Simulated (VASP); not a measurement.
# InO in VASP: further runs, part 2 of 2

VASP 6.6.1.

### 3 Single point, PBE

Contents of INCAR:

```
PREC = Accurate ; ENCUT = 520
EDIFF = 1E-7 ; ISMEAR = 0
SIGMA = 0.02 ; LREAL = F
LASPH = T ; NELM = 60
ALGO = Normal ; ISIF = 2
LWAVE = F ; LCHARG = F
GGA = PE ; NBANDS = 27
```

Contents of KPOINTS:

```
regular mesh
0
Gamma
  12 12 4
```

Contents of POSCAR:

```
InO
1.0
    3.4495751811      0.0000000000      0.0000000000
   -1.7247875905      2.9874197391      0.0000000000
    0.0000000000      0.0000000000     15.8668820442
In O
2 2
Direct
    0.6666666667      0.3333333333      0.5900404386
    0.6666666667      0.3333333333      0.4099595614
    0.0000000000      0.0000000000      0.6397051136
    0.0000000000      0.0000000000      0.3602948864
```

Potentials or basis: VASP PAW PBE potentials, release 64 (In_d, O).

The run is started by

```
> cat potpaw_PBE.64/In_d/POTCAR potpaw_PBE.64/O/POTCAR > POTCAR
> mpirun -np 1 vasp_std > vasp.out
```

OUTCAR:

```text
PREC = Accurate
   ENCUT = 520
   EDIFF = 1E-7
   ISMEAR = 0
   LREAL = F
   LASPH = T
   NELM = 60
   ISIF = 2
   GGA = PE

 ion  position               nearest neighbor table
   1  0.667  0.333  0.590-   3 2.14   3 2.14   3 2.14   2 2.86
   2  0.667  0.333  0.410-   4 2.14   4 2.14   4 2.14   1 2.86
   3  0.000  0.000  0.640-   1 2.14   1 2.14   1 2.14
   4  0.000  0.000  0.360-   2 2.14   2 2.14   2 2.14

  LATTYP: Found a hexagonal cell.
 ALAT       =     3.4495751811
 C/A-ratio  =     4.5996626284

  Lattice vectors:

 A1 = (   3.4495751811,   0.0000000000,   0.0000000000)
 A2 = (  -1.7247875905,   2.9874197391,   0.0000000000)
 A3 = (   0.0000000000,   0.0000000000,  15.8668820442)

Analysis of symmetry for initial positions (statically):
=====================================================================
 Subroutine PRICEL returns:
 Original cell was already a primitive cell.

 Routine SETGRP: Setting up the symmetry group for a
 hexagonal supercell.

 Subroutine GETGRP returns: Found 12 space group operations
 (whereof 12 operations were pure point group operations)
 out of a pool of 24 trial point group operations.

The static configuration has the point symmetry D_3h.

Analysis of symmetry for dynamics (positions and initial velocities):
=====================================================================
 Subroutine PRICEL returns:
 Original cell was already a primitive cell.

 Routine SETGRP: Setting up the symmetry group for a
 hexagonal supercell.

 Subroutine GETGRP returns: Found 12 space group operations
 (whereof 12 operations were pure point group operations)
 out of a pool of 24 trial point group operations.

The dynamic configuration has the point symmetry D_3h.

[... 117 lines left out ...]
   ISMEAR =     0;   SIGMA  =   0.02  broadening in eV -4-tet -1-fermi 0-gaus
   EFERMI_NEDOS =   21; number of points for ismear=-14 and -15
   IALGO  =     38    algorithm
   IMIX   =      4    mixing-type and parameters
     AMIX     =   0.40;   BMIX     =  1.00
     AMIX_MAG =   1.60;   BMIX_MAG =  1.00
  volume/ion in A,a.u.               =      40.88       275.86
  Fermi-wavevector in a.u.,A,eV,Ry     =   1.006510  1.902029 13.783558  1.013063
  Thomas-Fermi vector in A             =   2.139257
   LORBIT       =      0    0 simple, 1 ext, 2 COOP (PROOUT), +10 PAW based schemes
   GGA     = PE    functional components
   LHFCALC =     F    Hartree Fock is set to
   AEXX    =    0.0000 exact exchange contribution
   IVDW    =     0    specifies the selected vdW correction
   LEPSILON=     F    determine dielectric tensor
   LRPA    =     F    only Hartree local field effects (RPA)
 non-spin polarized calculation
 Gauss-broadening in eV      SIGMA  =   0.02
  energy-cutoff  :      520.00
  volume of cell :      163.51
 maximum number of plane-waves:      4445
 NGX is ok and might be reduce to    28
   NGX = 13   NGY = 13   NGZ = 59

 number of electron      37.9999988 magnetization

 Free energy of the ion-electron system (eV)
  ---------------------------------------------------
  ext. energy  EPLUGINS =         0.00000000
  ---------------------------------------------------
  free energy    TOTEN  =       -19.42358340 eV

  energy without entropy =      -19.42358340  energy(sigma->0) =      -19.42358340

 E-fermi :  -1.4750     XC(G=0):  -4.8908

 val. band max:       -1.5955191920   @ k =   0.3333   0.3333   0.5000
 cond. band min:      -1.2474856807   @ k =   0.0000   0.0000   0.5000
 fundamental gap:      0.3480335113
 Fermi energy:        -1.4750218893

 k-point     1 :       0.0000    0.0000    0.0000
  band No.  band energies     occupation
      1     -19.2958      2.00000
      2     -19.2758      2.00000
      3     -15.1541      2.00000
      4     -15.1541      2.00000
      5     -15.1103      2.00000
      6     -15.1103      2.00000
[... 709 lines left out ...]
     26       6.8576      0.00000
     27       7.5305      0.00000

 [... further k-points ...]

------------------------ aborting loop because EDIFF is reached ----------------------------------------

  FORCE on cell =-STRESS in cart. coord.  units (eV):
  Direction    XX          YY          ZZ          XY          YZ          ZX
  --------------------------------------------------------------------------------------
  -------------------------------------------------------------------------------------
  Total        0.1557036      0.1557036      0.0009223      0.0000000      0.0000000      0.0000000
  in kB        1.5256528      1.5256528      0.0090368      0.0000000      0.0000000      0.0000000
  external PRESSURE =       1.0201142 kB  Pullay stress =       0.0000000 kB

 VOLUME and BASIS-vectors are now :
 -----------------------------------------------------------------------------
  energy-cutoff  :      520.00
  volume of cell :      163.51
      direct lattice vectors                 reciprocal lattice vectors
     3.449575181  0.000000000  0.000000000     0.289890768  0.167368513  0.000000000
    -1.724787591  2.987419739  0.000000000     0.000000000  0.334737026  0.000000000
     0.000000000  0.000000000 15.866882044     0.000000000  0.000000000  0.063024355

 POSITION                                       TOTAL-FORCE (eV/Angst)
 -----------------------------------------------------------------------------------
      1.72479      0.99581      9.36210         0.000000     -0.000000     -0.032492
      1.72479      0.99581      6.50478         0.000000     -0.000000      0.032492
      0.00000      0.00000     10.15013        -0.000000      0.000000      0.035726
      0.00000      0.00000      5.71676        -0.000000      0.000000     -0.035726
 -----------------------------------------------------------------------------------
    total drift:                                0.000000      0.000000      0.000000

  FREE ENERGIE OF THE ION-ELECTRON SYSTEM (eV)
  ---------------------------------------------------
  free  energy   TOTEN  =       -19.4235833983 eV

  energy  without entropy=      -19.4235833983  energy(sigma->0) =      -19.42358340
```

stdout:

```text
POSCAR found type information on POSCAR InO
 POSCAR found :  2 types and       4 ions
 scaLAPACK will be used
 LDA part: xc-table for (Slater+PW92), standard interpolation
 POSCAR, INCAR and KPOINTS ok, starting setup
 FFT: planning ... GRIDC
 FFT: planning ... GRID_SOFT
 FFT: planning ... GRID
 WAVECAR not read
 entering main loop
```

Run time: 3.4 min. Hardware: 1 thread of AMD EPYC 9R45 (Zen 5), shared host; peak memory 0.39 GiB.

What came out:

```
Free energy            : -19.4236 eV
Largest force          : 0.036 eV/Å
Band gap on the k mesh : 0.35 eV (least direct gap 1.10 eV)
```

Forces on the atoms (eV/Å):
```
In   0.000  0.000 -0.032
In   0.000  0.000  0.032
O    0.000  0.000  0.036
O    0.000  0.000 -0.036
```

Caveat: there is no dipole correction, which matters where the two faces differ; spin-orbit coupling is left out, which moves the levels of the heavy elements.
